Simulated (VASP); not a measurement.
# PtS2 in VASP: a series of runs, part 3 of 3

VASP 6.6.1. The steps go on from the part before.

**6. Single point, PBE+D3(BJ)**

This run uses another cell than the first one.

INCAR

```
ALGO     = Normal         # electronic algorithm
DIPOL    = 0.5 0.5 0.500
EDIFF    = 1E-6           # SCF threshold, eV
ENCUT    = 400            # plane-wave cutoff, eV
GGA      = PE             # functional
GGA_COMPAT= F            
IDIPOL   = 3            
ISIF     = 2              # what is computed and relaxed
ISMEAR   = 0              # smearing method
IVDW     = 12             # dispersion correction
LASPH    = T              # aspherical terms in the spheres
LCHARG   = F              # write CHGCAR
LDIPOL   = T            
LREAL    = F              # projectors in reciprocal space
LWAVE    = F              # write WAVECAR
NBANDS   = 18             # bands
NELM     = 120            # most SCF steps
NELMDL   = -8           
PREC     = Accurate       # precision mode
SIGMA    = 0.1            # smearing width, eV
```

KPOINTS

```
k-points
0
Gamma
  15 15 1
```

POSCAR

```
PtS2
1.0
    3.4280000000      0.0000000000      0.0000000000
   -1.7140000000      2.9687350842      0.0000000000
    0.0000000000      0.0000000000     32.0000000000
Pt S
1 2
Direct
    0.0000000000      0.0000000000      0.5000000000
    0.3333333333      0.6666666667      0.5442968750
    0.3333333333      0.6666666667      0.4557031250
```

Potentials or basis: VASP PAW PBE potentials, release 64 (Pt, S).

Command:

```sh
$ cat potpaw_PBE.64/Pt/POTCAR potpaw_PBE.64/S/POTCAR > POTCAR
$ mpirun -np 1 vasp_std > vasp.out
```

OUTCAR:

```text
EDIFF = 1E-6
   ENCUT = 400
   GGA = PE
   ISIF = 2
   ISMEAR = 0
   IVDW = 12
   LASPH = T
   LREAL = F
   NELM = 120
   NELMDL = -8
   PREC = Accurate
 IVDW          = 12

 ion  position               nearest neighbor table
   1  0.000  0.000  0.500-   2 2.43   3 2.43   2 2.43   3 2.43   2 2.43   3 2.43
   2  0.333  0.667  0.544-   1 2.43   1 2.43   1 2.43
   3  0.333  0.667  0.456-   1 2.43   1 2.43   1 2.43

  LATTYP: Found a hexagonal cell.
 ALAT       =     3.4280000000
 C/A-ratio  =     9.3348891482

  Lattice vectors:

 A1 = (   3.4280000000,   0.0000000000,   0.0000000000)
 A2 = (  -1.7140000000,   2.9687350842,   0.0000000000)
 A3 = (   0.0000000000,   0.0000000000,  32.0000000000)

Analysis of symmetry for initial positions (statically):
=====================================================================
 Subroutine PRICEL returns:
 Original cell was already a primitive cell.

 Routine SETGRP: Setting up the symmetry group for a
 hexagonal supercell.

 Subroutine GETGRP returns: Found 12 space group operations
 (whereof 12 operations were pure point group operations)
 out of a pool of 24 trial point group operations.

The static configuration has the point symmetry D_3h.

Analysis of symmetry for dynamics (positions and initial velocities):
=====================================================================
 Subroutine PRICEL returns:
 Original cell was already a primitive cell.

 Routine SETGRP: Setting up the symmetry group for a
 hexagonal supercell.

 Subroutine GETGRP returns: Found 12 space group operations
 (whereof 12 operations were pure point group operations)
 out of a pool of 24 trial point group operations.

The dynamic configuration has the point symmetry D_3h.

 Subroutine INISYM returns: Found 12 space group operations
 (whereof 12 operations are pure point group operations),
 and found     1 'primitive' translations

----------------------------------------------------------------------------------------

                                     Primitive cell

  volume of cell :     325.6584

  direct lattice vectors                    reciprocal lattice vectors
     3.428000000  0.000000000  0.000000000     0.291715286  0.168421899  0.000000000
    -1.714000000  2.968735084  0.000000000     0.000000000  0.336843798  0.000000000
     0.000000000  0.000000000 32.000000000     0.000000000  0.000000000  0.031250000

  length of vectors
     3.428000000  3.428000000 32.000000000     0.336843798  0.336843798  0.031250000

  position of ions in fractional coordinates (direct lattice)
     0.000000000  0.000000000  0.500000000
     0.333333333  0.666666667  0.544296875
     0.333333333  0.666666667  0.455703125

  ion indices of the primitive-cell ions
   primitive index   ion index
                 1           1
                 2           2
                 3           3

----------------------------------------------------------------------------------------

 KPOINTS: k-points

Automatic generation of k-mesh.
 Grid dimensions read from file:
[... 23 lines left out ...]
  0.066667  0.000000  0.000000      6.000000
  0.133333  0.000000  0.000000      6.000000
  0.200000  0.000000  0.000000      6.000000
  0.266667  0.000000  0.000000      6.000000
  0.333333  0.000000  0.000000      6.000000
[... 16 lines left out ...]
  0.333333  0.200000  0.000000     12.000000
  0.400000  0.200000  0.000000      6.000000
 [... further k-points ...]
   k-points           NKPTS =     27   k-points in BZ     NKDIM =     27   number of bands    NBANDS=     18
   number of dos      NEDOS =    301   number of ions     NIONS =      3
   total plane-waves  NPLWV = 120960
   dimension x,y,z NGX =    24 NGY =   24 NGZ =  210
   dimension x,y,z NGXF=    48 NGYF=   48 NGZF=  420
   ions per type =               1   2
   NGX,Y,Z   is equivalent  to a cutoff of  11.64, 11.64, 10.91 a.u.
   NGXF,Y,Z  is equivalent  to a cutoff of  23.28, 23.28, 21.82 a.u.
 SYSTEM =  unknown system
   PREC   = accura    normal or accurate (medium, high low for compatibility)
   ISTART =      0    job   : 0-new  1-cont  2-samecut
   ICHARG =      2    charge: 1-file 2-atom 10-const
   ISPIN  =      1    spin polarized calculation?
   LNONCOLLINEAR =      F non collinear calculations
   LSORBIT =      F    spin-orbit coupling
   LASPH  =      T    aspherical Exc in radial PAW
   ENCUT  =  400.0 eV  29.40 Ry    5.42 a.u.   5.59  5.59 52.18*2*pi/ulx,y,z
   NELM   =    120;   NELMIN=  2; NELMDL= -8     # of ELM steps
   EDIFF  = 0.1E-05   stopping-criterion for ELM
   LREAL  =      F    real-space projection
   EDIFFG = 0.1E-04   stopping-criterion for IOM
   NSW    =      0    number of steps for IOM
   IBRION =     -1    ionic relax: 0-MD 1-quasi-New 2-CG
   NFREE  =      0    steps in history (QN), initial steepest desc. (CG)
   ISIF   =      2    stress and relaxation
   ISYM   =      2    0-nonsym 1-usesym 2-fastsym
   POTIM  = 0.5000    time-step for ionic-motion
   TEBEG  =    0.0;   TEEND  =   0.0 temperature during run
   PSTRESS=    0.0 pullay stress
   NELECT =      22.0000    total number of electrons
   NUPDOWN=      -1.0000    fix difference up-down
   EMIN   =  10.00;   EMAX   =-10.00  energy-range for DOS
   EFERMI =   0.00;   METHOD = LEGACY
   ISMEAR =     0;   SIGMA  =   0.10  broadening in eV -4-tet -1-fermi 0-gaus
   EFERMI_NEDOS =   21; number of points for ismear=-14 and -15
   IALGO  =     38    algorithm
   IMIX   =      4    mixing-type and parameters
     AMIX     =   0.40;   BMIX     =  1.00
     AMIX_MAG =   1.60;   BMIX_MAG =  1.00
  volume/ion in A,a.u.               =     108.55       732.55
  Fermi-wavevector in a.u.,A,eV,Ry     =   0.666748  1.259971  6.048507  0.444553
  Thomas-Fermi vector in A             =   1.741144
   LORBIT       =      0    0 simple, 1 ext, 2 COOP (PROOUT), +10 PAW based schemes
   GGA     = PE    functional components
   LHFCALC =     F    Hartree Fock is set to
   AEXX    =    0.0000 exact exchange contribution
   IVDW    =    12    specifies the selected vdW correction
   LEPSILON=     F    determine dielectric tensor
   LRPA    =     F    only Hartree local field effects (RPA)
 non-spin polarized calculation
 Gauss-broadening in eV      SIGMA  =   0.10
  energy-cutoff  :      400.00
  volume of cell :      325.66
 maximum number of plane-waves:      5989
 NGX is ok and might be reduce to    24
   NGX = 11   NGY = 11   NGZ =105

 number of electron      22.0000000 magnetization

 dipolmoment           0.000000      0.000000      0.000000 electrons x Angstroem

 Free energy of the ion-electron system (eV)
  ---------------------------------------------------
  ext. energy  EPLUGINS =         0.00000000
  ---------------------------------------------------
  free energy    TOTEN  =       -13.65269887 eV

  energy without entropy =      -13.64168400  energy(sigma->0) =      -13.64719143

 E-fermi :  -3.1430     XC(G=0):  -2.2464

 val. band max:       -3.1431949633   @ k =   0.0667   0.0667   0.0000
 cond. band min:      -3.1373161719   @ k =   0.2000   0.0000   0.0000
 fundamental gap:      0.0058787915
 Fermi energy:        -3.1429999422

 k-point     1 :       0.0000    0.0000    0.0000
  band No.  band energies     occupation
      1     -18.3586      2.00000
      2     -16.4688      2.00000
      3      -9.9037      2.00000
      4      -8.5077      2.00000
      5      -8.5077      2.00000
      6      -7.8007      2.00000
[... 481 lines left out ...]
      5      -8.5766      2.00000
      6      -7.5938      2.00000
[... 10 lines left out ...]
     17       4.9412      0.00000
     18       5.0354      0.00000

 [... further k-points ...]

------------------------ aborting loop because EDIFF is reached ----------------------------------------

 vacuum level on the upper side and lower side of the slab       (xc-potential included)        -0.007        -0.007

 Edisp (eV)   -0.85279

 E8    (eV) :    -0.3659

  FORCE on cell =-STRESS in cart. coord.  units (eV):
  Direction    XX          YY          ZZ          XY          YZ          ZX
  --------------------------------------------------------------------------------------
  -------------------------------------------------------------------------------------
  Total      -0.10947    -0.10947    -0.12292     0.00000     0.00000     0.00000
  in kB      -0.53859    -0.53859    -0.60476     0.00000     0.00000     0.00000
  external pressure =       -0.56 kB  Pullay stress =        0.00 kB

 VOLUME and BASIS-vectors are now :
 -----------------------------------------------------------------------------
  energy-cutoff  :      400.00
  volume of cell :      325.66
      direct lattice vectors                 reciprocal lattice vectors
     3.428000000  0.000000000  0.000000000     0.291715286  0.168421899  0.000000000
    -1.714000000  2.968735084  0.000000000     0.000000000  0.336843798  0.000000000
     0.000000000  0.000000000 32.000000000     0.000000000  0.000000000  0.031250000

 POSITION                                       TOTAL-FORCE (eV/Angst)
 -----------------------------------------------------------------------------------
      0.00000      0.00000     16.00000         0.000000      0.000000      0.000000
     -0.00000      1.97916     17.41750        -0.000000     -0.000000     -0.039502
     -0.00000      1.97916     14.58250         0.000000      0.000000      0.039502
 -----------------------------------------------------------------------------------
    total drift:                                0.000000     -0.000000     -0.000000

  FREE ENERGIE OF THE ION-ELECTRON SYSTEM (eV)
  ---------------------------------------------------
  free  energy   TOTEN  =       -14.5054850318 eV

  energy  without entropy=      -14.4944701593  energy(sigma->0) =      -14.49997760

 vacuum level on the upper side and lower side of the slab         2.050         2.050
```

Run time: 100 s. Hardware: 1 thread of Intel Xeon 8481C, shared host; peak memory 0.39 GiB.

Results:

* Free energy: -14.5055 eV
* Largest force: 0.040 eV/Å
* Band gap on the k mesh: zero (bands 11 and 12 overlap by 0.68 eV)
* Dispersion energy per atom: -0.284 eV

Forces on the atoms (eV/Å):
```
Pt   0.000  0.000  0.000
S    0.000  0.000 -0.040
S    0.000  0.000  0.040
```

Caveat: spin-orbit coupling is left out, which moves the levels of the heavy elements.

**7. Overview**

| cell | gap on the mesh (eV) | largest force (eV/Å) |
| --- | --- | --- |
| a = 3.371, b = 3.371, c = 32.000 Å, angles 90.0, 90.0, 120.0°, 3 atoms, atomic positions A | none | 0.01 |
| a = 3.600, b = 3.600, c = 32.000 Å, angles 90.0, 90.0, 120.0°, 3 atoms, atomic positions B | none | 1.04 |
| a = 3.428, b = 3.428, c = 32.000 Å, angles 90.0, 90.0, 120.0°, 3 atoms, atomic positions C | none | 1.01 |
| a = 3.428, b = 3.428, c = 32.000 Å, angles 90.0, 90.0, 120.0°, 3 atoms, atomic positions D | none | 0.33 |
| a = 3.428, b = 3.428, c = 32.000 Å, angles 90.0, 90.0, 120.0°, 3 atoms, atomic positions B | none | 0.04 |

Alike in all rows: task single point; level PBE+D3(BJ); potentials or basis VASP PAW PBE potentials, release 64 (Pt, S); no spin polarisation; k mesh 15 × 15 × 1; cutoff (eV) 400; smearing gaussian 0.1 eV.

Caveats: spin-orbit coupling is left out, which moves the levels of the heavy elements.

Absolute energies hang on the potentials; compare differences alone.

The gap in the log of VASP goes by the Fermi energy; the results here count the filled bands.